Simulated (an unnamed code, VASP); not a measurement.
One calculation of Ti, two programs

Contents of INCAR:

```
SYSTEM = Ti
ALGO     = Fast           ! electronic algorithm
EDIFF    = 1E-6           ! SCF threshold, eV
EDIFFG   = -0.01          ! ionic threshold
ENCUT    = 600            ! plane-wave cutoff, eV
GGA      = PE             ! functional
IBRION   = 2              ! ionic algorithm
ISIF     = 3              ! what is computed and relaxed
ISMEAR   = 1              ! smearing method
LASPH    = .TRUE.         ! aspherical terms in the spheres
LCHARG   = .FALSE.        ! write CHGCAR
LREAL    = .FALSE.        ! projectors in reciprocal space
LWAVE    = .FALSE.        ! write WAVECAR
NELM     = 100            ! most SCF steps
NSW      = 80             ! ionic steps
PREC     = Accurate       ! precision mode
SIGMA    = 0.1            ! smearing width, eV
```

KPOINTS

```
k-points
0
G
  27 27 14
  0 0 0
```

The input POSCAR:

```
Ti
1.0
    2.9500000000      0.0000000000      0.0000000000
   -1.4750000000      2.5547749412      0.0000000000
    0.0000000000      0.0000000000      4.6800000000
Ti
2
Direct
    0.3333333333      0.6666666667      0.2500000000
    0.6666666667      0.3333333333      0.7500000000
```

Input for the unnamed code:

```yaml
crystal:
  lattice:
    - [2.95, 0.0, 0.0]
    - [-1.475, 2.5547749412, 0.0]
    - [0.0, 0.0, 4.68]
  atoms:
    - { symbol: Ti, position: [0.3333333333, 0.6666666667, 0.25] }
    - { symbol: Ti, position: [0.6666666667, 0.3333333333, 0.75] }
scf:
  occupations: { method: methfessel_paxton, width: 0.1 }
output:
  forces: true
  stress: true
  eigenvalues: true
  write_density: true
  write_potential: true
  elf: true
  volumetric_format: npy
kpoints:
  mp_grid: { grid: [27, 27, 14] }
hamiltonian:
  xc: pbe
relax:
  f_tol: 0.01
  adjacent_minimum: "off"
  cell: { stress_tol: 0.05 }
```

Alike in both runs: task relaxation of cell and atoms; functional PBE; k mesh 27 × 27 × 14; occupations methfessel-paxton of order 1, width 0.1 eV; no spin polarisation.

```csv
,VASP,unnamed code
version,VASP 6.6.1,unnamed code
potentials or method,"VASP PAW PBE potentials, release 64 (Ti_sv)","scalar-relativistic, plane waves, PAW"
plane-wave cutoff (eV),600,420
valence electrons in the cell,24,24
```

The unnamed code gave:

| Item | Value |
| --- | --- |
| gap on the k mesh at the Fermi level, each at its own relaxed structure (eV) | none |
| relaxed volume (Å³/atom) | 17.39 |
| relaxed length of the cell vector where the two differ most in proportion (Å) | 4.652 |

Question: What did VASP give for the same quantities?

Answer: gap on the k mesh at the Fermi level, each at its own relaxed structure (eV): none; relaxed volume (Å³/atom): 17.34; relaxed length of the cell vector where the two differ most in proportion (Å): 4.645.

A gap of «none» marks a metal or a gap that the smearing closes.

Cost of the runs:

|  | unnamed code | VASP |
| --- | --- | --- |
| wall time | 19 s | not given |
| run on | 8 threads | 1 core |
| processor | Arm Neoverse V2 | Intel Xeon Platinum 8488C (Sapphire Rapids) |
| launch command | `dft run input.yaml --threads 8 --pin off --max-ram 20480MiB --backend cpu --events-out ev --progress --plain --runs-dir out` | `mpirun -np 1 vasp_std > vasp.out` |

Each time is that of a single run on a host shared with other jobs, which can slow it. The unnamed code's time covers its whole relaxation, of 5 steps. The unnamed code was a development build. These times show the scale of the cost.
